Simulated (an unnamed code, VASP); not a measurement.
## MgF2: VASP beside the unnamed code

```xyz
6
Lattice="4.7145 0.0000 0.0000 0.0000 4.7145 0.0000 0.0000 0.0000 3.0108" Properties=species:S:1:pos:R:3 pbc="T T T"
Mg    0.0000    0.0000    0.0000
Mg    2.3572    2.3572    1.5054
F     1.4284    1.4284    0.0000
F     0.9288    3.7856    1.5054
F     3.7856    0.9288    1.5054
F     3.2861    3.2861    0.0000
```

Change from the starting cell: epitaxial_xy strain +2.0%.

Alike in both runs: task single point; functional r2SCAN; k mesh 6 × 6 × 8; no spin polarisation.

```csv
,VASP,unnamed code
version,VASP 6.6.1,unnamed code
potentials or method,"VASP PAW PBE potentials, release 64 (Mg, F)","plane waves, PAW"
plane-wave cutoff (eV),660,500
occupations,"gaussian, width 0.01 eV",fixed
valence electrons in the cell,32,48
```

```csv
,VASP,unnamed code,unnamed code less VASP
gap on the k mesh at the Fermi level (eV),7.88,7.92,+0.037
pressure (GPa),-3.9,-2.5,+1.42
"traceless stress, the component that is largest in VASP (GPa)",2.41,2.46,+0.050
rms of the force components (eV/Å),0.006,0.003,-0.0036
```

VASP's potentials were made for PBE, not for r2SCAN. Atom by atom the forces differ by 0.004 eV/Å (rms over components). VASP's potentials hold 32 valence electrons a cell and the unnamed code's 48, so a difference there can come from the potentials and not from the codes.

Time and hardware:

- unnamed code: 4.7 s of wall time on 2 threads of an AMD EPYC 7R13 (Zen 3), started by `dft run input.yaml --threads 2 --pin off --max-ram 29491MiB --backend cpu --events-out ev --progress --plain --runs-dir out`.

Each run was timed once on a host shared with other jobs, which can slow it. A time includes anything else that the run computed. The unnamed code was a development build.
